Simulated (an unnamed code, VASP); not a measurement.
Se in VASP and in the unnamed code

Contents of INCAR:

```
SYSTEM = Se
PREC = Accurate ; ENCUT = 520
EDIFF = 1E-7 ; ISMEAR = 0
SIGMA = 0.05 ; LREAL = .False.
LASPH = .True. ; NELM = 80
ALGO = Normal ; ISIF = 2
LWAVE = .False. ; LCHARG = .False.
GGA = PE ; NBANDS = 9
```

The input KPOINTS:

```
Automatic mesh
0
Gamma
  20 20 20
  0 0 0
```

Contents of POSCAR:

```
Se
1.0
   -1.5962454092      1.5962454092      1.5962454092
    1.5962454092     -1.5962454092      1.5962454092
    1.5962454092      1.5962454092     -1.5962454092
Se
1
Direct
    0.0000000000      0.0000000000      0.0000000000
```

Input for the unnamed code:

```yaml
crystal:
  lattice:
    - [-1.5962454092, 1.5962454092, 1.5962454092]
    - [1.5962454092, -1.5962454092, 1.5962454092]
    - [1.5962454092, 1.5962454092, -1.5962454092]
  atoms:
    - { symbol: Se, position: [0.0, 0.0, 0.0] }
basis:
  ecutwfc: 420
  ecutrho_ratio: 4
kpoints:
  mp_grid: { grid: [20, 20, 20] }
hamiltonian:
  xc: pbe
scf:
  occupations: { method: gaussian, width: 0.05 }
output:
  forces: true
  stress: true
  eigenvalues: true
```

Alike in both runs: task single point; functional PBE; k mesh 20 × 20 × 20; occupations gaussian, width 0.05 eV; no spin polarisation.

|  | VASP | unnamed code |
| --- | --- | --- |
| version | VASP 6.6.1 | unnamed code |
| potentials or method | VASP PAW PBE potentials, release 64 (Se) | scalar-relativistic, plane waves, PAW |
| plane-wave cutoff (eV) | 520 | 420 |
| valence electrons in the cell | 6 | 16 |

```tsv
	VASP	unnamed code	unnamed code less VASP
gap on the k mesh at the Fermi level (eV)	none	none	-
pressure (GPa)	27.2	27.1	-0.14
```

A gap of «none» marks a metal or a gap that the smearing closes. With one functional, cell and mesh, what is left measures potentials, basis and numerics. VASP's potentials hold 6 valence electrons a cell and the unnamed code's 16, so a difference there can come from the potentials and not from the codes.

Time and hardware:

|  | VASP | unnamed code |
| --- | --- | --- |
| wall time | not given | 3.5 s |
| run on | 1 core | 1 thread |
| processor | Intel Xeon Platinum 8488C (Sapphire Rapids) | Arm Neoverse V1 |
| launch command | `mpirun -np 1 vasp_std > vasp.out` | `dft run input.yaml --threads 1 --pin off --max-ram 2560MiB --backend cpu --events-out ev --progress --plain --runs-dir out` |

Each time is that of a single run on a host shared with other jobs, which can slow it. A time includes anything else that the run computed. The unnamed code was a development build.
